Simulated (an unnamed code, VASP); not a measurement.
**Two plane-wave programs on KSi2**

```
K Si
1.0
     4.74228    0.00000    0.00000
     0.00000    4.78360    0.00000
     0.00000    0.00000    7.26827
K Si
2 4
Direct
  0.50000 0.00000 0.75000
  0.50000 0.00000 0.25000
  0.33333 0.38227 0.96441
  0.66667 0.61773 0.96441
  0.33333 0.61773 0.46441
  0.66667 0.38227 0.46441
```

Alike in both runs: task relaxation of cell and atoms; functional PBE; k mesh 4 × 4 × 4; occupations gaussian, width 0.1 eV; no spin polarisation.

|  | VASP | unnamed code |
| --- | --- | --- |
| version | VASP 6.6.1 | unnamed code |
| potentials or method | VASP PAW PBE potentials, release 64 (K_sv, Si) | scalar-relativistic, plane waves, PAW |
| plane-wave cutoff (eV) | 600 | 420 |
| valence electrons in the cell | 34 | 34 |

```csv
,VASP,unnamed code,unnamed code less VASP
"gap on the k mesh at the Fermi level, each at its own relaxed structure (eV)",none,none,-
relaxed volume (Å³/atom),32.57,34.93,+2.367
relaxed length of the cell vector where the two differ most in proportion (Å),10.738,9.237,-1.5013
```

A gap of «none» marks a metal or a gap that the smearing closes. One of these differences is far larger than is usual between the two programs; its cause wasn't traced.

Noted on VASP's run: the volume moved by over 15 %.

Time and hardware:

|  | VASP | unnamed code |
| --- | --- | --- |
| wall time | not given | 138 s |
| run on | 1 core | 1 thread |
| processor | Intel Xeon 8259CL | Arm Neoverse V2 |
| launch command | `mpirun -np 1 vasp_std > vasp.out` | `dft run input.yaml --threads 1 --pin off --max-ram 2560MiB --backend cpu --events-out ev --progress --plain --runs-dir out` |

Each run was timed once on a host shared with other jobs, which can slow it. The unnamed code's time covers its whole relaxation, of 14 steps. The unnamed code was a development build. These times show the scale of the cost.
